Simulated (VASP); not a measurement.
# Sr (I4/mmm) in VASP: relaxation of cell and atoms with PBE

Aim: the relaxation of cell and atoms of Sr with PBE.

Program: VASP 6.6.1. These are calculated values, not measurements. Logs are shortened: lines on timing, memory, paths and dates and some standing lists are left out, and cuts for length are marked.

### 1 The cell of the first run

Symmetry: I4/mmm, No. 139, tetragonal system. Conventional cell: a = 4.231 Å, b = 4.231 Å, c = 6.132 Å, α = 90.00°, β = 90.00°, γ = 90.00°. Sr (site symmetry 4/mmm) has 12 Sr at 4.23 to 4.28 Å within 5.6 Å.

The cell was generated, and may not be a known phase.

### 2 Relaxation of cell and atoms, PBE

The input, INCAR:

```
SYSTEM = Sr
PREC = Accurate
ENCUT = 600
EDIFF = 1E-7
ISMEAR = 0
SIGMA = 0.1
LREAL = .FALSE.
LASPH = .TRUE.
NELM = 60
ALGO = Fast
ISIF = 3
LWAVE = .FALSE.
LCHARG = .FALSE.
GGA = PE
IBRION = 2
NSW = 100
EDIFFG = -0.01
```

The input, KPOINTS:

```
Automatic mesh
0
G
  18 18 18
  0 0 0
```

The input, POSCAR:

```
Sr
1.0
   -2.1156207587      2.1156207587      3.0659596971
    2.1156207587     -2.1156207587      3.0659596971
    2.1156207587      2.1156207587     -3.0659596971
Sr
1
Direct
    0.5000000000      0.5000000000      0.0000000000
```

Potentials or basis: VASP PAW PBE potentials, release 64 (Sr_sv).

The run is started by

```
$ cat potpaw_PBE.64/Sr_sv/POTCAR > POTCAR
$ mpirun -np 1 vasp_std > vasp.out
```

OUTCAR:

```text
SYSTEM = Sr
   PREC = Accurate
   ENCUT = 600
   EDIFF = 1E-7
   ISMEAR = 0
   LREAL = .FALSE.
   LASPH = .TRUE.
   NELM = 60
   ISIF = 3
   GGA = PE
   IBRION = 2
   NSW = 100
   EDIFFG = -0.01

 ion  position               nearest neighbor table
   1  0.500  0.500  0.000-

  LATTYP: Found a body centered tetragonal cell.
 ALAT       =     4.2312415174
 C/A-ratio  =     1.4492009896

  Lattice vectors:

 A1 = (  -2.1156207587,   2.1156207587,   3.0659596971)
 A2 = (   2.1156207587,  -2.1156207587,   3.0659596971)
 A3 = (   2.1156207587,   2.1156207587,  -3.0659596971)

Analysis of symmetry for initial positions (statically):
=====================================================================
 Subroutine PRICEL returns:
 Original cell was already a primitive cell.

 Routine SETGRP: Setting up the symmetry group for a
 body centered tetragonal supercell.

 Subroutine GETGRP returns: Found 16 space group operations
 (whereof 16 operations were pure point group operations)
 out of a pool of 16 trial point group operations.

The static configuration has the point symmetry D_4h.

Analysis of symmetry for dynamics (positions and initial velocities):
=====================================================================
 Subroutine PRICEL returns:
 Original cell was already a primitive cell.

 Routine SETGRP: Setting up the symmetry group for a
 body centered tetragonal supercell.

 Subroutine GETGRP returns: Found 16 space group operations
 (whereof 16 operations were pure point group operations)
 out of a pool of 16 trial point group operations.

The dynamic configuration has the point symmetry D_4h.

 Subroutine INISYM returns: Found 16 space group operations
 (whereof 16 operations are pure point group operations),
 and found     1 'primitive' translations

----------------------------------------------------------------------------------------

                                     Primitive cell

  volume of cell :      54.8911

  direct lattice vectors                    reciprocal lattice vectors
    -2.115620759  2.115620759  3.065959697     0.000000000  0.236337254  0.163081074
     2.115620759 -2.115620759  3.065959697     0.236337254  0.000000000  0.163081074
     2.115620759  2.115620759 -3.065959697     0.236337254  0.236337254  0.000000000

  length of vectors
     4.283901406  4.283901406  4.283901406     0.287142359  0.287142359  0.334231349

  position of ions in fractional coordinates (direct lattice)
     0.500000000  0.500000000  0.000000000

  ion indices of the primitive-cell ions
   primitive index   ion index
                 1           1

----------------------------------------------------------------------------------------

 KPOINTS: Automatic mesh

Automatic generation of k-mesh.
 Grid dimensions read from file:
 generate k-points for:   18   18   18

 Generating k-lattice:

  Cartesian coordinates                     Fractional coordinates (reciprocal lattice)
     0.000000000  0.013129847  0.009060060     0.055555556  0.000000000 -0.000000000
     0.013129847  0.000000000  0.009060060     0.000000000  0.055555556 -0.000000000
     0.013129847  0.013129847  0.000000000     0.000000000  0.000000000  0.055555556

  Length of vectors
     0.015952353  0.015952353  0.018568408

  Shift w.r.t. Gamma in fractional coordinates (k-lattice)
     0.000000000  0.000000000  0.000000000

 Subroutine IBZKPT returns following result:
 ===========================================

 Found    480 irreducible k-points:

 Following reciprocal coordinates:
            Coordinates               Weight
  0.000000  0.000000  0.000000      1.000000
  0.055556 -0.000000  0.000000      8.000000
  0.111111 -0.000000  0.000000      8.000000
  0.166667  0.000000 -0.000000      8.000000
  0.222222 -0.000000  0.000000      8.000000
  0.277778  0.000000 -0.000000      8.000000
[... 16 lines left out ...]
 -0.277778  0.055556  0.000000     16.000000
 -0.222222  0.055556  0.000000     16.000000
 [... further k-points ...]
   k-points           NKPTS =    480   k-points in BZ     NKDIM =    480   number of bands    NBANDS=      9
   number of dos      NEDOS =    301   number of ions     NIONS =      1
   total plane-waves  NPLWV =  46656
   dimension x,y,z NGX =    36 NGY =   36 NGZ =   36
   dimension x,y,z NGXF=    72 NGYF=   72 NGZF=   72
   ions per type =               1
   NGX,Y,Z   is equivalent  to a cutoff of  13.97, 13.97, 13.97 a.u.
   NGXF,Y,Z  is equivalent  to a cutoff of  27.94, 27.94, 27.94 a.u.
 SYSTEM =  Sr
   PREC   = accura    normal or accurate (medium, high low for compatibility)
   ISTART =      0    job   : 0-new  1-cont  2-samecut
   ICHARG =      2    charge: 1-file 2-atom 10-const
   ISPIN  =      1    spin polarized calculation?
   LNONCOLLINEAR =      F non collinear calculations
   LSORBIT =      F    spin-orbit coupling
   LASPH  =      T    aspherical Exc in radial PAW
   ENCUT  =  600.0 eV  44.10 Ry    6.64 a.u.   8.56  8.56  8.56*2*pi/ulx,y,z
   NELM   =     60;   NELMIN=  2; NELMDL= -5     # of ELM steps
   EDIFF  = 0.1E-06   stopping-criterion for ELM
   LREAL  =      F    real-space projection
   EDIFFG = -.1E-01   stopping-criterion for IOM
   NSW    =    100    number of steps for IOM
   IBRION =      2    ionic relax: 0-MD 1-quasi-New 2-CG
   NFREE  =      1    steps in history (QN), initial steepest desc. (CG)
   ISIF   =      3    stress and relaxation
   ISYM   =      2    0-nonsym 1-usesym 2-fastsym
   POTIM  = 0.5000    time-step for ionic-motion
   TEBEG  =    0.0;   TEEND  =   0.0 temperature during run
   PSTRESS=    0.0 pullay stress
   NELECT =      10.0000    total number of electrons
   NUPDOWN=      -1.0000    fix difference up-down
   EMIN   =  10.00;   EMAX   =-10.00  energy-range for DOS
   EFERMI =   0.00;   METHOD = LEGACY
   ISMEAR =     0;   SIGMA  =   0.10  broadening in eV -4-tet -1-fermi 0-gaus
   EFERMI_NEDOS =   21; number of points for ismear=-14 and -15
   IALGO  =     68    algorithm
   IMIX   =      4    mixing-type and parameters
     AMIX     =   0.40;   BMIX     =  1.00
     AMIX_MAG =   1.60;   BMIX_MAG =  1.00
  volume/ion in A,a.u.               =      54.89       370.42
  Fermi-wavevector in a.u.,A,eV,Ry     =   0.928056  1.753771 11.718532  0.861288
  Thomas-Fermi vector in A             =   2.054192
   LORBIT       =      0    0 simple, 1 ext, 2 COOP (PROOUT), +10 PAW based schemes
   GGA     = PE    functional components
   LHFCALC =     F    Hartree Fock is set to
   AEXX    =    0.0000 exact exchange contribution
   IVDW    =     0    specifies the selected vdW correction
   LEPSILON=     F    determine dielectric tensor
   LRPA    =     F    only Hartree local field effects (RPA)
 conjugate gradient relaxation of ions
 non-spin polarized calculation
 RMM-DIIS sequential band-by-band and
 Gauss-broadening in eV      SIGMA  =   0.10
  energy-cutoff  :      600.00
  volume of cell :       54.89
 maximum number of plane-waves:      1864
 NGX is ok and might be reduce to    36

--------------------------------------- Ionic step        1  -------------------------------------------

 number of electron      10.0000000 magnetization

 Free energy of the ion-electron system (eV)
  ---------------------------------------------------
  ext. energy  EPLUGINS =         0.00000000
  ---------------------------------------------------
  free energy    TOTEN  =        -1.64053675 eV

  energy without entropy =       -1.63337714  energy(sigma->0) =       -1.63695694

------------------------ aborting loop because EDIFF is reached ----------------------------------------

  FORCE on cell =-STRESS in cart. coord.  units (eV):
  Direction    XX          YY          ZZ          XY          YZ          ZX
  --------------------------------------------------------------------------------------
  -------------------------------------------------------------------------------------
  Total        0.0092055      0.0092055     -0.0371342      0.0000000     -0.0000000      0.0000000
  in kB        0.2686937      0.2686937     -1.0838832      0.0000000     -0.0000000      0.0000000
  external PRESSURE =      -0.1821653 kB  Pullay stress =       0.0000000 kB
[... 195 lines left out ...]
  energy  without entropy=       -1.6338173114  energy(sigma->0) =       -1.63734633

--------------------------------------- Ionic step        7  -------------------------------------------

 number of electron      10.0000000 magnetization

 Free energy of the ion-electron system (eV)
  ---------------------------------------------------
  ext. energy  EPLUGINS =         0.00000000
  ---------------------------------------------------
  free energy    TOTEN  =        -1.64090398 eV

  energy without entropy =       -1.63378032  energy(sigma->0) =       -1.63734215

 E-fermi :   1.6029     XC(G=0):  -7.3597

 val. band max:        1.5984772670   @ k =  -0.3889  -0.4444   0.1111
 cond. band min:       1.6050801148   @ k =   0.3889   0.2222   0.0556
 fundamental gap:      0.0066028478
 Fermi energy:         1.6028815559

 k-point     1 :       0.0000    0.0000    0.0000
  band No.  band energies     occupation
      1     -35.0186      2.00000
      2     -16.9060      2.00000
      3     -16.9060      2.00000
      4     -16.9060      2.00000
      5      -2.0551      2.00000
      6       3.9412      0.00000
      7       3.9419      0.00000
      8       3.9419      0.00000
      9       5.4123      0.00000
[... 265 lines left out ...]
 k-point    24 :      -0.2222    0.0556    0.0000
  band No.  band energies     occupation
      1     -35.0133      2.00000
      2     -16.9790      2.00000
      3     -16.9198      2.00000
      4     -16.9161      2.00000
      5      -1.3697      2.00000
      6       3.1097      0.00000
      7       4.1135      0.00000
      8       4.1281      0.00000
      9       5.0183      0.00000

 [... further k-points ...]

------------------------ aborting loop because EDIFF is reached ----------------------------------------

  FORCE on cell =-STRESS in cart. coord.  units (eV):
  Direction    XX          YY          ZZ          XY          YZ          ZX
  --------------------------------------------------------------------------------------
  -------------------------------------------------------------------------------------
  Total        0.0004523      0.0004523      0.0000884      0.0000000     -0.0000000      0.0000000
  in kB        0.0132206      0.0132206      0.0025826      0.0000000     -0.0000000      0.0000000
  external PRESSURE =       0.0096746 kB  Pullay stress =       0.0000000 kB
[... 16 lines left out ...]
  FREE ENERGIE OF THE ION-ELECTRON SYSTEM (eV)
  ---------------------------------------------------
  free  energy   TOTEN  =        -1.6409039844 eV

  energy  without entropy=       -1.6337803250  energy(sigma->0) =       -1.63734215

 reached required accuracy - stopping structural energy minimisation
```

Wall time 15 min (1 thread of Intel Xeon Platinum 8488C (Sapphire Rapids), shared host); peak memory 0.48 GiB.

Results:

- Free energy: -1.6409 eV
- Relaxed volume: 54.82 Å³/atom
- Relaxed cell: a = 4.264 Å, b = 4.264 Å, c = 4.264 Å, α = 120.00°, β = 120.00°, γ = 89.99°
- Space group after relaxing (to 0.1 Å): Fm-3m (No. 225)
- Energy gained by relaxing: 0.4 meV/atom
- Ionic steps: 7
- Pressure after relaxing: 0.0 GPa
- Band gap on the k mesh: zero (bands 5 and 6 overlap by 0.04 eV)

Step by step:
```tsv
step	energy change (eV)	largest force (eV/Å)	pressure (GPa)	volume (Å³)
1	0.0000	0.0000	-0.02	54.89
2	-0.0001	0.0000	-0.01	54.84
3	-0.0002	0.0000	0.03	54.69
4	-0.0002	0.0000	0.09	54.39
5	-0.0003	0.0000	0.07	54.51
6	-0.0003	0.0000	0.04	54.65
7	-0.0004	0.0000	0.00	54.82
```

Final structure:
```
Sr
1.0
    -2.13185    2.13185    3.01529
     2.13185   -2.13185    3.01529
     2.13185    2.13185   -3.01529
Sr
1
Direct
  0.50000 0.50000 0.00000
```

Levels at points of the mesh, in eV from the Fermi level:
| k point | band 2 | band 3 | band 4 | band 5 | band 6 | band 7 | band 8 | band 9 |
| --- | --- | --- | --- | --- | --- | --- | --- | --- |
| (0.00, 0.00, 0.00) | -18.51 | -18.51 | -18.51 | -3.66 | 2.34 | 2.34 | 2.34 | 3.81 |
| (0.50, 0.00, 0.00) | -18.71 | -18.54 | -18.54 | -1.13 | 0.06 | 2.18 | 2.18 | 4.86 |
| (0.50, 0.50, 0.00) | -18.69 | -18.58 | -18.58 | -0.65 | 0.33 | 1.05 | 4.86 | 5.16 |
| (0.50, 0.50, 0.50) | -18.69 | -18.58 | -18.58 | -0.65 | 0.33 | 1.05 | 4.86 | 5.16 |
